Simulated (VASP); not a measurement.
# VH (P6_3/mmc) in VASP: a series of runs

VH is run at these levels: PBEsol; tasks: single point.

All numbers are computed with VASP 6.6.1; they aren't measurements. Logs are shortened: lines on timing, memory, paths and dates and some standing lists are left out, and cuts for length are marked.

### 1 The cell of the first run

The structure is hexagonal, space group P6_3/mmc (No. 194). The conventional cell has a = 2.736 Å, b = 2.736 Å, c = 4.936 Å, α = 90.00°, β = 90.00°, γ = 120.00°. Within 2.8 Å of V (site symmetry -3m) lie 6 H at 2.00 Å and 8 V at 2.47 to 2.74 Å. H (site symmetry -6m2) has 6 V at 2.00 Å and 6 H at 2.74 Å within 2.8 Å.

### 2 Single point, PBEsol

INCAR reads:

```
  PREC = Accurate
  ENCUT = 500
  EDIFF = 1E-6
  ISMEAR = -1
  SIGMA = 0.15
  LREAL = False
  LASPH = True
  NELM = 120
  ALGO = Normal
  ISIF = 2
  LWAVE = False
  LCHARG = True
  GGA = PS
  LELF = True
  LVHAR = True
  NBANDS = 22
  GGA_COMPAT = False
```

KPOINTS reads:

```
regular mesh
0
Gamma
  11 11 5
```

POSCAR reads:

```
VH
1.0
    2.7355800000      0.0000000000      0.0000000000
   -1.3677900000      2.3690820000      0.0000000000
    0.0000000000      0.0000000000      4.9359680000
V H
2 2
Direct
    0.0000000000      0.0000000000      0.0000000000
    0.0000000000      0.0000000000      0.5000000000
    0.6666666667      0.3333333333      0.7500000000
    0.3333333333      0.6666666667      0.2500000000
```

Potentials or basis: VASP PAW PBE potentials, release 64 (V_sv, H).

Started as:

```
> cat potpaw_PBE.64/V_sv/POTCAR potpaw_PBE.64/H/POTCAR > POTCAR
> mpirun -np 1 vasp_std > vasp.out
```

OUTCAR:

```text
PREC = Accurate
   ENCUT = 500
   EDIFF = 1E-6
   ISMEAR = -1
   LREAL = False
   LASPH = True
   NELM = 120
   ISIF = 2
   GGA = PS

 ion  position               nearest neighbor table
   1  0.000  0.000  0.000-   2 2.47   2 2.47
   2  0.000  0.000  0.500-   1 2.47   1 2.47
   3  0.667  0.333  0.750-
   4  0.333  0.667  0.250-

  LATTYP: Found a hexagonal cell.
 ALAT       =     2.7355800000
 C/A-ratio  =     1.8043588563

  Lattice vectors:

 A1 = (   2.7355800000,   0.0000000000,   0.0000000000)
 A2 = (  -1.3677900000,   2.3690820000,   0.0000000000)
 A3 = (   0.0000000000,   0.0000000000,   4.9359680000)

Analysis of symmetry for initial positions (statically):
=====================================================================
 Subroutine PRICEL returns:
 Original cell was already a primitive cell.

 Routine SETGRP: Setting up the symmetry group for a
 hexagonal supercell.

 Subroutine GETGRP returns: Found 24 space group operations
 (whereof 12 operations were pure point group operations)
 out of a pool of 24 trial point group operations.

The static configuration has the point symmetry D_3d.
 The point group associated with its full space group is D_6h.

Analysis of symmetry for dynamics (positions and initial velocities):
=====================================================================
 Subroutine PRICEL returns:
 Original cell was already a primitive cell.

 Routine SETGRP: Setting up the symmetry group for a
 hexagonal supercell.

 Subroutine GETGRP returns: Found 24 space group operations
 (whereof 12 operations were pure point group operations)
 out of a pool of 24 trial point group operations.

The dynamic configuration has the point symmetry D_3d.
 The point group associated with its full space group is D_6h.

 Subroutine INISYM returns: Found 24 space group operations
 (whereof 12 operations are pure point group operations),
 and found     1 'primitive' translations

----------------------------------------------------------------------------------------

                                     Primitive cell

  volume of cell :      31.9891

  direct lattice vectors                    reciprocal lattice vectors
     2.735580000  0.000000000  0.000000000     0.365553192  0.211052213  0.000000000
    -1.367790000  2.369082000  0.000000000     0.000000000  0.422104427  0.000000000
     0.000000000  0.000000000  4.935968000     0.000000000  0.000000000  0.202594506

  length of vectors
     2.735580000  2.735580196  4.935968000     0.422104457  0.422104427  0.202594506

  position of ions in fractional coordinates (direct lattice)
     0.000000000  0.000000000  0.000000000
     0.000000000  0.000000000  0.500000000
     0.666666667  0.333333333  0.750000000
     0.333333333  0.666666667  0.250000000

  ion indices of the primitive-cell ions
   primitive index   ion index
                 1           1
                 2           2
                 3           3
                 4           4

----------------------------------------------------------------------------------------

 KPOINTS: regular mesh

Automatic generation of k-mesh.
 Grid dimensions read from file:
 generate k-points for:   11   11    5

 Generating k-lattice:

  Cartesian coordinates                     Fractional coordinates (reciprocal lattice)
     0.033232108  0.019186565  0.000000000     0.090909091  0.000000000  0.000000000
     0.000000000  0.038373130  0.000000000     0.000000000  0.090909091  0.000000000
     0.000000000  0.000000000  0.040518901     0.000000000  0.000000000  0.200000000

  Length of vectors
     0.038373132  0.038373130  0.040518901

  Shift w.r.t. Gamma in fractional coordinates (k-lattice)
     0.000000000  0.000000000  0.000000000

 Subroutine IBZKPT returns following result:
 ===========================================

 Found     48 irreducible k-points:

 Following reciprocal coordinates:
            Coordinates               Weight
  0.000000  0.000000  0.000000      1.000000
  0.090909 -0.000000  0.000000      6.000000
  0.181818 -0.000000  0.000000      6.000000
  0.272727  0.000000  0.000000      6.000000
  0.363636 -0.000000  0.000000      6.000000
  0.454545  0.000000  0.000000      6.000000
[... 16 lines left out ...]
  0.090909  0.090909  0.200000     12.000000
  0.181818  0.090909  0.200000     24.000000
 [... further k-points ...]
   k-points           NKPTS =     48   k-points in BZ     NKDIM =     48   number of bands    NBANDS=     22
   number of dos      NEDOS =    301   number of ions     NIONS =      4
   total plane-waves  NPLWV =  14400
   dimension x,y,z NGX =    20 NGY =   20 NGZ =   36
   dimension x,y,z NGXF=    40 NGYF=   40 NGZF=   72
   ions per type =               2   2
   NGX,Y,Z   is equivalent  to a cutoff of  12.15, 12.15, 12.12 a.u.
   NGXF,Y,Z  is equivalent  to a cutoff of  24.31, 24.31, 24.25 a.u.
 SYSTEM =  unknown system
   PREC   = accura    normal or accurate (medium, high low for compatibility)
   ISTART =      0    job   : 0-new  1-cont  2-samecut
   ICHARG =      2    charge: 1-file 2-atom 10-const
   ISPIN  =      1    spin polarized calculation?
   LNONCOLLINEAR =      F non collinear calculations
   LSORBIT =      F    spin-orbit coupling
   LASPH  =      T    aspherical Exc in radial PAW
   ENCUT  =  500.0 eV  36.75 Ry    6.06 a.u.   4.99  4.99  9.00*2*pi/ulx,y,z
   NELM   =    120;   NELMIN=  2; NELMDL= -5     # of ELM steps
   EDIFF  = 0.1E-05   stopping-criterion for ELM
   LREAL  =      F    real-space projection
   EDIFFG = 0.1E-04   stopping-criterion for IOM
   NSW    =      0    number of steps for IOM
   IBRION =     -1    ionic relax: 0-MD 1-quasi-New 2-CG
   NFREE  =      0    steps in history (QN), initial steepest desc. (CG)
   ISIF   =      2    stress and relaxation
   ISYM   =      2    0-nonsym 1-usesym 2-fastsym
   POTIM  = 0.5000    time-step for ionic-motion
   TEBEG  =    0.0;   TEEND  =   0.0 temperature during run
   PSTRESS=    0.0 pullay stress
   NELECT =      28.0000    total number of electrons
   NUPDOWN=      -1.0000    fix difference up-down
   EMIN   =  10.00;   EMAX   =-10.00  energy-range for DOS
   EFERMI =   0.00;   METHOD = LEGACY
   ISMEAR =    -1;   SIGMA  =   0.15  broadening in eV -4-tet -1-fermi 0-gaus
   EFERMI_NEDOS =   21; number of points for ismear=-14 and -15
   IALGO  =     38    algorithm
   IMIX   =      4    mixing-type and parameters
     AMIX     =   0.40;   BMIX     =  1.00
     AMIX_MAG =   1.60;   BMIX_MAG =  1.00
  volume/ion in A,a.u.               =       8.00        53.97
  Fermi-wavevector in a.u.,A,eV,Ry     =   1.566006  2.959323 33.366606  2.452376
  Thomas-Fermi vector in A             =   2.668398
   LORBIT       =      0    0 simple, 1 ext, 2 COOP (PROOUT), +10 PAW based schemes
   GGA     = PS    functional components
   LHFCALC =     F    Hartree Fock is set to
   AEXX    =    0.0000 exact exchange contribution
   IVDW    =     0    specifies the selected vdW correction
   LEPSILON=     F    determine dielectric tensor
   LRPA    =     F    only Hartree local field effects (RPA)
 non-spin polarized calculation
  energy-cutoff  :      500.00
  volume of cell :       31.99
 maximum number of plane-waves:       831
 NGX is ok and might be reduce to    20

 number of electron      27.9999986 magnetization

 Free energy of the ion-electron system (eV)
  ---------------------------------------------------
  ext. energy  EPLUGINS =         0.00000000
  ---------------------------------------------------
  free energy    TOTEN  =       -25.74382321 eV

  energy without entropy =      -25.53223792  energy(sigma->0) =      -25.63803057

 E-fermi :   9.5112     XC(G=0): -12.7534

 val. band max:        9.4495206255   @ k =   0.0909   0.0909   0.0000
 cond. band min:       9.5131911208   @ k =   0.3636   0.0909   0.4000
 fundamental gap:      0.0636704953
 Fermi energy:         9.5112083028

 k-point     1 :       0.0000    0.0000    0.0000
  band No.  band energies     occupation
      1     -54.5407      2.00000
      2     -54.3831      2.00000
      3     -29.0131      2.00000
      4     -28.1747      2.00000
      5     -28.1747      2.00000
      6     -28.0772      2.00000
[... 14 lines left out ...]
     21      16.0600      0.00000
     22      20.4618      0.00000

 k-point     2 :       0.0909   -0.0000    0.0000
  band No.  band energies     occupation
      1     -54.5327      2.00000
      2     -54.3757      2.00000
      3     -29.0024      2.00000
      4     -28.2252      2.00000
      5     -28.1858      2.00000
      6     -28.1220      2.00000
[... 14 lines left out ...]
     21      16.0414      0.00000
     22      20.4313      0.00000

 k-point     3 :       0.1818   -0.0000    0.0000
  band No.  band energies     occupation
      1     -54.5110      2.00000
      2     -54.3557      2.00000
      3     -28.9735      2.00000
      4     -28.3592      2.00000
      5     -28.2411      2.00000
      6     -28.2156      2.00000
[... 14 lines left out ...]
     21      15.9739      0.00000
     22      18.8348      0.00000

 k-point     4 :       0.2727    0.0000    0.0000
  band No.  band energies     occupation
      1     -54.4826      2.00000
      2     -54.3295      2.00000
      3     -28.9356      2.00000
      4     -28.5316      2.00000
      5     -28.3950      2.00000
      6     -28.2543      2.00000
[... 14 lines left out ...]
     21      15.8059      0.00000
     22      17.6456      0.00000

 k-point     5 :       0.3636   -0.0000    0.0000
  band No.  band energies     occupation
      1     -54.4563      2.00000
      2     -54.3053      2.00000
      3     -28.9007      2.00000
      4     -28.6871      2.00000
      5     -28.5346      2.00000
      6     -28.2897      2.00000
[... 14 lines left out ...]
     21      15.4075      0.00000
     22      16.4433      0.00000

 k-point     6 :       0.4545    0.0000    0.0000
  band No.  band energies     occupation
      1     -54.4406      2.00000
      2     -54.2909      2.00000
      3     -28.8800      2.00000
      4     -28.7783      2.00000
      5     -28.6167      2.00000
      6     -28.3106      2.00000
[... 14 lines left out ...]
     21      14.6069      0.00000
     22      15.0393      0.00000

 k-point     7 :       0.0909    0.0909    0.0000
  band No.  band energies     occupation
      1     -54.5178      2.00000
      2     -54.3620      2.00000
      3     -28.9826      2.00000
      4     -28.3143      2.00000
      5     -28.2094      2.00000
      6     -28.2012      2.00000
[... 324 lines left out ...]
      6     -28.2445      2.00000
[... 14 lines left out ...]
     21      15.9474      0.00000
     22      17.7478      0.00000

 k-point    21 :       0.3636   -0.0000    0.2000
  band No.  band energies     occupation
      1     -54.4421      2.00000
      2     -54.3200      2.00000
      3     -28.8122      2.00000
      4     -28.6728      2.00000
      5     -28.5491      2.00000
      6     -28.2796      2.00000
[... 14 lines left out ...]
     21      15.4488      0.00000
     22      16.4486      0.00000

 k-point    22 :       0.4545    0.0000    0.2000
  band No.  band energies     occupation
      1     -54.4265      2.00000
      2     -54.3054      2.00000
      3     -28.7930      2.00000
      4     -28.7623      2.00000
      5     -28.6323      2.00000
      6     -28.3004      2.00000
[... 14 lines left out ...]
     21      14.4646      0.00000
     22      15.2064      0.00000

 k-point    23 :       0.0909    0.0909    0.2000
  band No.  band energies     occupation
      1     -54.5032      2.00000
      2     -54.3771      2.00000
      3     -28.8902      2.00000
      4     -28.3040      2.00000
      5     -28.2120      2.00000
      6     -28.1999      2.00000
[... 14 lines left out ...]
     21      16.0254      0.00000
     22      18.9024      0.00000

 k-point    24 :       0.1818    0.0909    0.2000
  band No.  band energies     occupation
      1     -54.4783      2.00000
      2     -54.3538      2.00000
      3     -28.8584      2.00000
      4     -28.4478      2.00000
      5     -28.3430      2.00000
      6     -28.2416      2.00000
[... 14 lines left out ...]
     21      16.1010      0.00000
     22      17.9481      0.00000

 [... further k-points ...]

------------------------ aborting loop because EDIFF is reached ----------------------------------------

  FORCE on cell =-STRESS in cart. coord.  units (eV):
  Direction    XX          YY          ZZ          XY          YZ          ZX
  --------------------------------------------------------------------------------------
  -------------------------------------------------------------------------------------
  Total       -1.1081995     -1.1081997     -1.5074321      0.0000000      0.0000000      0.0000000
  in kB      -55.5043060    -55.5043166    -75.4999180      0.0000000      0.0000000      0.0000000
  external PRESSURE =     -62.1695135 kB  Pullay stress =       0.0000000 kB

 VOLUME and BASIS-vectors are now :
 -----------------------------------------------------------------------------
  energy-cutoff  :      500.00
  volume of cell :       31.99
      direct lattice vectors                 reciprocal lattice vectors
     2.735580000  0.000000000  0.000000000     0.365553192  0.211052213  0.000000000
    -1.367790000  2.369082000  0.000000000     0.000000000  0.422104427  0.000000000
     0.000000000  0.000000000  4.935968000     0.000000000  0.000000000  0.202594506

 POSITION                                       TOTAL-FORCE (eV/Angst)
 -----------------------------------------------------------------------------------
      0.00000      0.00000      0.00000        -0.000000      0.000000     -0.000000
      0.00000      0.00000      2.46798        -0.000000      0.000000     -0.000000
      1.36779      0.78969      3.70198         0.000000     -0.000000     -0.000000
     -0.00000      1.57939      1.23399        -0.000000      0.000000      0.000000
 -----------------------------------------------------------------------------------
    total drift:                               -0.000000      0.000000      0.000000

  FREE ENERGIE OF THE ION-ELECTRON SYSTEM (eV)
  ---------------------------------------------------
  free  energy   TOTEN  =       -25.7438232111 eV

  energy  without entropy=      -25.5322379213  energy(sigma->0) =      -25.63803057
```

Wall time 30 s (1 thread of Intel Xeon 8481C, shared host); peak memory 0.15 GiB.

What came out:

```yaml
Free_energy: -25.7438 eV
Pressure: -6.2 GPa
Band_gap_on_the_k_mesh: zero (bands 14 and 15 overlap by 1.09 eV)
```

Stress tensor (GPa, compression positive):
```
-5.55  0.00  0.00
 0.00 -5.55  0.00
 0.00  0.00 -7.55
```

Caveat: the cell stands under tension; the PAW data sets were made with another functional, which shifts forces and pressure a little.

### 3 Single point, PBEsol, collinear spin, ferromagnetic start

INCAR reads:

```
SYSTEM = VH
PREC = Accurate
ENCUT = 500
EDIFF = 1E-6
ISMEAR = -1
SIGMA = 0.15
LREAL = .FALSE.
LASPH = .TRUE.
NELM = 200
ALGO = Normal
ISIF = 2
LWAVE = .FALSE.
LCHARG = .FALSE.
ISPIN = 2
MAGMOM = 1.8 1.8 0 0
LORBIT = 11
LMAXMIX = 4
GGA = PS
NBANDS = 26
GGA_COMPAT = .FALSE.
```

KPOINTS reads:

```
Automatic mesh
0
G
  11 11 5
  0 0 0
```

POSCAR is that of step 2.

Potentials or basis: VASP PAW PBE potentials, release 64 (V_sv, H).

Started as:

```
> cat potpaw_PBE.64/V_sv/POTCAR potpaw_PBE.64/H/POTCAR > POTCAR
> mpirun -np 1 vasp_std > vasp.out
```

Run time: 75 s. Hardware: 1 thread of Intel Xeon 8481C, shared host; peak memory 0.18 GiB.

The run converged. Its results:

```yaml
Free_energy: -25.7438 eV
Pressure: -6.2 GPa
Band_gap_on_the_k_mesh: zero (filled and empty bands overlap)
Net_moment: 0.00 μB per cell
Valence_electrons_inside_the_program's_atomic_spheres: V 11.71; H 0.55
```

Stress tensor (GPa, compression positive):
```
-5.54  0.00  0.00
 0.00 -5.54  0.00
 0.00  0.00 -7.55
```

Levels at points of the mesh, in eV from the Fermi level:
Spin up:
| k point | band 10 | band 11 | band 12 | band 13 | band 14 | band 15 | band 16 | band 17 | band 18 | band 19 |
| --- | --- | --- | --- | --- | --- | --- | --- | --- | --- | --- |
| (0.00, 0.00, 0.00) | -6.28 | -3.37 | -2.55 | -0.41 | -0.41 | 0.33 | 0.33 | 0.47 | 0.47 | 2.61 |
Spin down:
```
           k point  band 12  band 13  band 14  band 15  band 16  band 17
(0.00, 0.00, 0.00)    -2.55    -0.41    -0.41     0.33     0.33     0.47
```

Caveat: the cell stands under tension; the moments typed at the start vanished in this run; the PAW data sets were made with another functional, which shifts forces and pressure a little.

(Continued in part 2 of 2.)

The gap in the log of VASP goes by the Fermi energy; the results here count the filled bands.